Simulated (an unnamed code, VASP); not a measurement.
## One calculation of AlP, two programs

The input INCAR:

```
  ALGO = Normal
  EDIFF = 1E-6
  ENCUT = 500
  GGA = PS
  GGA_COMPAT = False
  ISIF = 2
  ISMEAR = -1
  LASPH = True
  LCHARG = True
  LELF = True
  LREAL = False
  LVHAR = True
  LWAVE = False
  NBANDS = 11
  NELM = 120
  PREC = Accurate
  SIGMA = 0.05
```

File KPOINTS:

```
k-points
0
Gamma
  8 8 8
```

POSCAR

```
AlP
1.0
    0.0000000000      2.7435501949      2.7435501949
    2.7435501949      0.0000000000      2.7435501949
    2.7435501949      2.7435501949      0.0000000000
P Al
1 1
Direct
    0.7500000000      0.7500000000      0.7500000000
    0.0000000000      0.0000000000      0.0000000000
```

File input.yaml:

```yaml
crystal:
  lattice:
    - [0.0, 2.7435501949, 2.7435501949]
    - [2.7435501949, 0.0, 2.7435501949]
    - [2.7435501949, 2.7435501949, 0.0]
  atoms:
    - { symbol: P, position: [0.75, 0.75, 0.75] }
    - { symbol: Al, position: [0.0, 0.0, 0.0] }
kpoints:
  mp_grid: { grid: [8, 8, 8] }
scf:
  occupations: { method: fermi_dirac, width: 0.05 }
hamiltonian:
  xc: pbesol
  pseudopotentials: { kind: all_electron, lapw: { basis_error: 0.0005 } }
output:
  forces: true
  stress: true
  eigenvalues: true
```

Change from the starting cell: volume scaled by 1.02.

Alike in both runs: task single point; functional PBEsol; k mesh 8 × 8 × 8; occupations fermi-dirac, width 0.05 eV; no spin polarisation.

|  | VASP | unnamed code |
| --- | --- | --- |
| version | VASP 6.6.1 | unnamed code |
| potentials or method | VASP PAW PBE potentials, release 64 (P, Al), cutoff 500 eV | all-electron LAPW, scalar-relativistic |

|  | VASP | unnamed code | unnamed code less VASP |
| --- | --- | --- | --- |
| gap on the k mesh at the Fermi level (eV) | 1.47 | 1.47 | +0.003 |
| least direct gap on the mesh (eV) | 3.08 | 3.07 | -0.009 |
| pressure (GPa) | -0.7 | -0.8 | -0.08 |

VASP's potentials were made for PBE, not for PBEsol. The unnamed code ran all-electron here, and VASP with PAW potentials.

Run times:

|  | VASP | unnamed code |
| --- | --- | --- |
| wall time | not given | 4.7 s |
| run on | 1 core | 1 thread |
| processor | Intel Xeon 8259CL | Intel Xeon Platinum 8375C (Ice Lake) |
| launch command | `mpirun -np 1 vasp_std > vasp.out` | `dft run input.yaml --threads 1 --pin off --max-ram 3072MiB --backend cpu --events-out ev --progress --plain --runs-dir out` |

Each time is that of a single run on a shared host, so it is rough. A run may also have computed things that aren't shown. The unnamed code was a development build. These times show the scale of the cost.
